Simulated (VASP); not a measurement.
Crystal: CaCu3C2.

```xyz
6
Lattice="-2.7555 2.7555 3.0702 2.7555 -2.7555 3.0702 2.7555 2.7555 -3.0702" Properties=species:S:1:pos:R:3 pbc="T T T"
Ca    0.0000    0.0000    0.0000
Cu    0.0000    2.7555    0.0000
Cu    2.7555    0.0000    0.0000
Cu    0.0000    0.0000    3.0702
C     0.0000    2.7555    1.5351
C     2.7555    0.0000    1.5351
```

The cell was generated, and may not be a known phase.

```yaml
Program: VASP 6.6.1
Task: relaxation of cell and atoms
Functional: PBE
Potentials_or_basis: VASP PAW PBE potentials, release 64 (Ca_sv, Cu, C)
Cutoff: 600 eV
k_mesh: 4 × 4 × 4
Occupations: gaussian, width 0.1 eV
Spin: no spin polarisation
```

At the start: pressure 36.1 GPa; volume 15.54 Å³/atom.

Where does the relaxation end?

Over 12 steps the energy falls by 727.8 meV/atom and the volume is 16.78 Å³/atom (+7.9 %); space group I4/mmm (No. 139, to 0.1 Å) before and after.

The path:
```
step  energy change (eV)  largest force (eV/Å)  pressure (GPa)  volume (Å³)
   1              0.0000                0.0000           36.11        93.24
   2              1.7062                0.0000          -13.29       138.63
   3             -4.1088                0.0000           -6.95       110.38
   4             -4.2707                0.0000           -4.25       108.19
   5             -4.3075                0.0000           -1.93       106.49
   6             -4.3075                0.0000           -2.21       106.75
   7             -4.3498                0.0000           -1.41       103.86
   8             -4.3667                0.0000           -0.33       100.98
   9             -4.3668                0.0000           -0.18       100.65
  10             -4.3668                0.0000           -0.20       100.77
  11             -4.3666                0.0000            0.24       100.49
  12             -4.3671                0.0000            0.01       100.65
```

Final structure:
```
Ca Cu C
1.0
    -2.66301    2.66301    3.54834
     2.66301   -2.66301    3.54834
     2.66301    2.66301   -3.54834
Ca Cu C
1 3 2
Direct
  0.00000 0.00000 0.00000
  0.50000 0.00000 0.50000
  0.00000 0.50000 0.50000
  0.50000 0.50000 0.00000
  0.75000 0.25000 0.50000
  0.25000 0.75000 0.50000
```

Caveat: the k points lie up to 0.37 Å⁻¹ apart in the final cell, too coarse for converged energies and pressures of a metal.

The PBE cell relaxation behind this (6 atoms in its input) needed 8.9 min (wall time) on one MPI rank of Intel Xeon Platinum 8488C (Sapphire Rapids). Launch command: `mpirun -np 1 vasp_std > vasp.out`. The host was shared, so the time is rough.
